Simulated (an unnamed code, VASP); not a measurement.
**One calculation of ZnHOF, two programs**

```
CELL_PARAMETERS angstrom
10.22800 0.00000 0.00000
0.00000 3.11250 0.00000
0.00000 0.00000 4.71650
ATOMIC_POSITIONS crystal
Zn 0.12824 0.75000 0.52486
Zn 0.37176 0.25000 0.02486
Zn 0.62824 0.75000 0.97514
Zn 0.87176 0.25000 0.47514
H 0.91408 0.75000 0.90364
H 0.58592 0.25000 0.40364
H 0.41408 0.75000 0.59636
H 0.08592 0.25000 0.09636
O 0.44182 0.75000 0.79524
O 0.05818 0.25000 0.29524
O 0.94182 0.75000 0.70476
O 0.55818 0.25000 0.20476
F 0.19356 0.25000 0.80195
F 0.30644 0.75000 0.30195
F 0.69356 0.25000 0.69805
F 0.80644 0.75000 0.19805
```

Alike in both runs: functional PBE; k mesh 2 × 7 × 5; occupations fermi-dirac, width 0.02 eV; no spin polarisation.

The unnamed code relaxed the structure, and its values are those at the end. VASP's run is a single point on that final structure, the one shown.

|  | VASP | unnamed code |
| --- | --- | --- |
| version | VASP 6.6.1 | unnamed code |
| potentials or method | VASP PAW PBE potentials, release 64 (Zn, H, O, F) | plane-wave PAW, scalar-relativistic |
| plane-wave cutoff (eV) | 520 | 420 |
| valence electrons in the cell | 104 | 104 |

|  | VASP | unnamed code | unnamed code less VASP |
| --- | --- | --- | --- |
| gap on the k mesh at the Fermi level (eV) | 2.68 | 2.73 | +0.051 |
| pressure (GPa) | 5.2 | 4.7 | -0.50 |
| rms of the force components (eV/Å) | 0.028 | 0.008 | -0.0200 |

The unnamed code's warnings: stress scf threshold loose.

Time and hardware:

- unnamed code: 25 s of wall time on 1 thread of an AMD EPYC 9R45 (Zen 5), started by `dft run input.yaml --threads 1 --pin off --max-ram 3072MiB --backend cpu --events-out ev --progress --plain --runs-dir out`.

Each time is that of a single run on a shared host, so it is rough. The unnamed code's time covers its whole relaxation, of 7 steps. The unnamed code was a development build.
